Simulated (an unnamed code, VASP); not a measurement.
## SrHgN in VASP and in the unnamed code

The input INCAR:

```
ALGO = Fast
EDIFF = 1E-6
EDIFFG = -0.04
ENCUT = 600
GGA = PE
IBRION = 2
ISIF = 3
ISMEAR = 0
LASPH = T
LCHARG = F
LREAL = F
LWAVE = F
NELM = 100
NSW = 90
PREC = Accurate
SIGMA = 0.1
```

KPOINTS

```
k-points
0
Gamma
  4 4 4
```

File POSCAR:

```
SrHgN
1.0
    3.9472413400      0.0000000000      0.0000000000
    0.0000000000      3.9743918600      0.0000000000
    0.0000000000      0.0000000000      4.0048270600
Sr Hg N
1 1 1
Direct
    0.5000000000      0.5000000000      0.0000000000
    0.0000000000      0.0000000000      0.0000000000
    0.5000000000      0.5000000000      0.5000000000
```

Input for the unnamed code:

```yaml
crystal:
  lattice:
    - [3.94724134, 0.0, 0.0]
    - [0.0, 3.97439186, 0.0]
    - [0.0, 0.0, 4.00482706]
  atoms:
    - { symbol: Sr, position: [0.5, 0.5, 0.0] }
    - { symbol: Hg, position: [0.0, 0.0, 0.0] }
    - { symbol: "N", position: [0.5, 0.5, 0.5] }
basis:
  ecutwfc: 420
kpoints:
  mp_grid: { grid: [4, 4, 4] }
hamiltonian:
  xc: pbe
scf:
  occupations: { method: gaussian, width: 0.1 }
  lower_state_search: "off"
output:
  forces: true
  stress: true
  eigenvalues: true
relax:
  adjacent_minimum: "off"
  f_tol: 0.04
  max_steps: 70
  cell: { stress_tol: 0.4 }
```

Change from the starting cell: species swapped into the TbCoC type (Pmmm, No. 47).

Alike in both runs: task relaxation of cell and atoms; functional PBE; k mesh 4 × 4 × 4; occupations gaussian, width 0.1 eV; no spin polarisation.

|  | VASP | unnamed code |
| --- | --- | --- |
| version | VASP 6.6.1 | unnamed code |
| potentials or method | VASP PAW PBE potentials, release 64 (Sr_sv, Hg, N) | scalar-relativistic, plane waves, PAW |
| plane-wave cutoff (eV) | 600 | 420 |
| valence electrons in the cell | 27 | 35 |

The unnamed code gave:

```
gap on the k mesh at the Fermi level, each at its own relaxed structure (eV)  : none
relaxed volume (Å³/atom)                                                      : 38.49
relaxed length of the cell vector where the two differ most in proportion (Å) : 5.051
```

**Question.** Estimate VASP's values.

**Answer.** gap on the k mesh at the Fermi level, each at its own relaxed structure (eV): none; relaxed volume (Å³/atom): 36.94; relaxed length of the cell vector where the two differ most in proportion (Å): 4.929.

A gap of «none» marks a metal or a gap that the smearing closes. VASP's potentials hold 27 valence electrons a cell and the unnamed code's 35, so a difference there can come from the potentials and not from the codes.

The k mesh is coarse, so the values compare programs but aren't converged. Neither program's run includes spin-orbit coupling. Noted on VASP's run: the volume moved by over 15 %.

Time and hardware:

|  | VASP | unnamed code |
| --- | --- | --- |
| wall time | not given | 31 s |
| run on | 1 core | 1 thread |
| processor | virtual AMD Turin | Arm Neoverse V2 |
| launch command | `mpirun -np 1 vasp_std > vasp.out` | `dft run input.yaml --threads 1 --pin off --max-ram 2560MiB --backend cpu --events-out ev --progress --plain --runs-dir out` |

Each time is that of a single run on a host shared with other jobs, which can slow it. The unnamed code's time covers its whole relaxation, of 11 steps. The unnamed code was a development build.
